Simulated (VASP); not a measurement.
A run of VASP 6.6.1 is set up as follows.

File POSCAR:

```
MnSbSe2S
1.0
    0.0000000000      3.8280780000      0.0000000000
    6.3165800000     -1.9140390000      0.0000000000
    0.2124370000      0.0000000000     -9.5823070000
S Sb Se Mn
2 2 4 2
Direct
    0.3633600000      0.7267200000      0.9229000000
    0.6366400000      0.2732800000      0.0771000000
    0.2938500000      0.5877000000      0.3152400000
    0.7061500000      0.4123000000      0.6847600000
    0.0744200000      0.1488400000      0.7419900000
    0.9255800000      0.8511600000      0.2580100000
    0.3611000000      0.7222000000      0.5547700000
    0.6389000000      0.2778000000      0.4452300000
    0.0000000000      0.0000000000      0.5000000000
    0.0000000000      0.0000000000      0.0000000000
```

INCAR.step1

```
ALGO = Normal
EDIFF = 1E-5
ENCUT = 550
GGA = PE
GGA_COMPAT = F
ISMEAR = -1
ISYM = -1
KPAR = 1
LASPH = T
LCHARG = F
LREAL = F
LWAVE = T
NBANDS = 47
NELM = 120
PREC = Accurate
SIGMA = 0.1
```

File INCAR.step2:

```
ALGO = Normal
EDIFF = 1E-6
ENCUT = 550
GGA_COMPAT = F
ISIF = 2
ISMEAR = -1
ISTART = 1
ISYM = -1
KPAR = 1
LASPH = T
LCHARG = F
LMIXTAU = T
LREAL = F
LWAVE = F
METAGGA = R2SCAN
NBANDS = 47
NELM = 120
PREC = Accurate
SIGMA = 0.1
```

Contents of KPOINTS:

```
explicit points
25
Reciprocal
  0.10000000   0.10000000   0.25000000 2
  0.10000000   0.10000000   0.75000000 2
  0.10000000   0.30000000   0.25000000 2
  0.10000000   0.30000000   0.75000000 2
  0.10000000   0.50000000   0.25000000 2
  0.10000000   0.50000000   0.75000000 2
  0.10000000   0.70000000   0.25000000 2
  0.10000000   0.70000000   0.75000000 2
  0.10000000   0.90000000   0.25000000 2
  0.10000000   0.90000000   0.75000000 2
  0.30000000   0.10000000   0.25000000 2
  0.30000000   0.10000000   0.75000000 2
  0.30000000   0.30000000   0.25000000 2
  0.30000000   0.30000000   0.75000000 2
  0.30000000   0.50000000   0.25000000 2
  0.30000000   0.50000000   0.75000000 2
  0.30000000   0.70000000   0.25000000 2
  0.30000000   0.70000000   0.75000000 2
  0.30000000   0.90000000   0.25000000 2
  0.30000000   0.90000000   0.75000000 2
  0.50000000   0.10000000   0.25000000 2
  0.50000000   0.10000000   0.75000000 2
  0.50000000   0.30000000   0.25000000 2
  0.50000000   0.30000000   0.75000000 2
  0.50000000   0.50000000   0.25000000 2
```

Potentials or basis: VASP PAW PBE potentials, release 64 (S, Sb, Se, Mn_pv).

Command:

```sh
$ cat potpaw_PBE.64/S/POTCAR potpaw_PBE.64/Sb/POTCAR potpaw_PBE.64/Se/POTCAR potpaw_PBE.64/Mn_pv/POTCAR > POTCAR
$ cp INCAR.step1 INCAR
$ mpirun -np 4 vasp_std > vasp.out
$ cp INCAR.step2 INCAR
$ mpirun -np 4 vasp_std > vasp.out
```

(1) What does it give for the band gap on the k mesh?

(2) Estimate the largest force.

## Answers

(1) zero (bands 36 and 37 overlap by 0.02 eV).

(2) 2.910 eV/Å.

Caveat: the PAW data sets were made with another functional, which shifts forces and pressure a little; spin-orbit coupling is left out, which moves the levels of the heavy elements; the run has no spin polarisation; semilocal functionals often make such compounds metallic where correlation or magnetic order opens a gap, which also shifts bond lengths.

Timing: the r2SCAN single point behind this (10 atoms in its input) took 12 min of wall time on 4 MPI ranks of Intel Xeon Platinum 8259CL (Skylake/Cascade Lake). The host was shared with other jobs, which can slow a run.
